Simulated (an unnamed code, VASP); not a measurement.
**BP in VASP and in the unnamed code**

```
B P
1.0
     0.00000    2.22196    2.22196
     2.22196    0.00000    2.22196
     2.22196    2.22196    0.00000
B P
1 1
Direct
  0.00000 0.00000 0.00000
  0.25000 0.25000 0.25000
```

Alike in both runs: task single point; functional r2SCAN; k mesh 10 × 10 × 10; occupations gaussian, width 0.02 eV; no spin polarisation.

|  | VASP | unnamed code |
| --- | --- | --- |
| version | VASP 6.6.1 | unnamed code |
| potentials or method | VASP PAW PBE potentials, release 64 (B, P) | scalar-relativistic, plane waves, PAW |
| plane-wave cutoff (eV) | 550 | 500 |
| valence electrons in the cell | 8 | 8 |

|  | VASP | unnamed code | unnamed code less VASP |
| --- | --- | --- | --- |
| gap on the k mesh at the Fermi level (eV) | 1.36 | 1.33 | -0.031 |
| least direct gap on the mesh (eV) | 3.74 | 3.70 | -0.041 |
| pressure (GPa) | 11.2 | 11.8 | +0.59 |

VASP's potentials were made for PBE, not for r2SCAN.

Time and hardware:

|  | VASP | unnamed code |
| --- | --- | --- |
| wall time | not given | 1.5 s |
| run on | 1 core | 1 thread |
| processor | Intel Xeon 8259CL | Intel Xeon at 2.3 GHz |
| launch command | `mpirun -np 1 vasp_std > vasp.out` | `dft run input.yaml --threads 1 --pin off --max-ram 3072MiB --backend cpu --events-out ev --progress --plain --runs-dir out` |

Each time is that of a single run on a shared host, so it is rough. A run may also have computed things that aren't shown. The unnamed code was a development build.
